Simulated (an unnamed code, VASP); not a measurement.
One calculation of TeP2, two programs

INCAR

```
PREC = Accurate
ENCUT = 600
EDIFF = 1E-6
ISMEAR = 0
SIGMA = 0.1
LREAL = F
LASPH = T
NELM = 100
ALGO = Normal
ISIF = 3
LWAVE = F
LCHARG = F
GGA = PE
IBRION = 2
NSW = 90
EDIFFG = -0.04
```

Contents of KPOINTS:

```
regular mesh
0
Gamma
  4 4 4
```

File POSCAR:

```
TeP2
1.0
    4.7807048600     -2.7115148700      0.0000000000
    4.7807048600      2.7115148700      0.0000000000
    0.0000000000      0.0000000000      5.0326990300
Te P
2 4
Direct
    0.8224675700      0.1775324300      0.7500000000
    0.1775324300      0.8224675700      0.2500000000
    0.4756610700      0.8463439300      0.7500000000
    0.1536560700      0.5243389300      0.7500000000
    0.8463439300      0.4756610700      0.2500000000
    0.5243389300      0.1536560700      0.2500000000
```

Input for the unnamed code:

```yaml
crystal:
  lattice:
    - [4.78070486, -2.71151487, 0.0]
    - [4.78070486, 2.71151487, 0.0]
    - [0.0, 0.0, 5.03269903]
  atoms:
    - { symbol: Te, position: [0.82246757, 0.17753243, 0.75] }
    - { symbol: Te, position: [0.17753243, 0.82246757, 0.25] }
    - { symbol: P, position: [0.47566107, 0.84634393, 0.75] }
    - { symbol: P, position: [0.15365607, 0.52433893, 0.75] }
    - { symbol: P, position: [0.84634393, 0.47566107, 0.25] }
    - { symbol: P, position: [0.52433893, 0.15365607, 0.25] }
basis:
  ecutwfc: 420
kpoints:
  mp_grid: { grid: [4, 4, 4] }
hamiltonian:
  xc: pbe
scf:
  occupations: { method: gaussian, width: 0.1 }
  lower_state_search: "off"
output:
  forces: true
  stress: true
  eigenvalues: true
relax:
  adjacent_minimum: "off"
  f_tol: 0.04
  max_steps: 70
  cell: { stress_tol: 0.4 }
```

Change from the starting cell: species swapped into the AlAg2 type (Cmcm, No. 63).

Alike in both runs: task relaxation of cell and atoms; functional PBE; k mesh 4 × 4 × 4; occupations gaussian, width 0.1 eV; no spin polarisation.

|  | VASP | unnamed code |
| --- | --- | --- |
| version | VASP 6.6.1 | unnamed code |
| potentials or method | VASP PAW PBE potentials, release 64 (Te, P) | scalar-relativistic, plane waves, PAW |
| plane-wave cutoff (eV) | 600 | 420 |
| valence electrons in the cell | 32 | 52 |

VASP gave:

```
gap on the k mesh at the Fermi level, each at its own relaxed structure (eV)  : none
relaxed volume (Å³/atom)                                                      : 20.59
relaxed length of the cell vector where the two differ most in proportion (Å) : 5.777
```

**Question.** Estimate the unnamed code's values.

**Answer.** gap on the k mesh at the Fermi level, each at its own relaxed structure (eV): none; relaxed volume (Å³/atom): 21.51; relaxed length of the cell vector where the two differ most in proportion (Å): 6.073.

A gap of «none» marks a metal or a gap that the smearing closes. One of these differences is far larger than is usual between the two programs; its cause wasn't traced. VASP's potentials hold 32 valence electrons a cell and the unnamed code's 52, so a difference there can come from the potentials and not from the codes.

Neither program's run includes spin-orbit coupling. Noted on VASP's run: too few bands were computed for a metal, which touches its energy and stress.

Cost of the runs:

- unnamed code: 72 s of wall time on 1 thread of an Arm Neoverse V2, started by `dft run input.yaml --threads 1 --pin off --max-ram 2560MiB --backend cpu --events-out ev --progress --plain --runs-dir out`.

Each time is that of a single run on a host shared with other jobs, which can slow it. The unnamed code's time covers its whole relaxation, of 16 steps. The unnamed code was a development build.
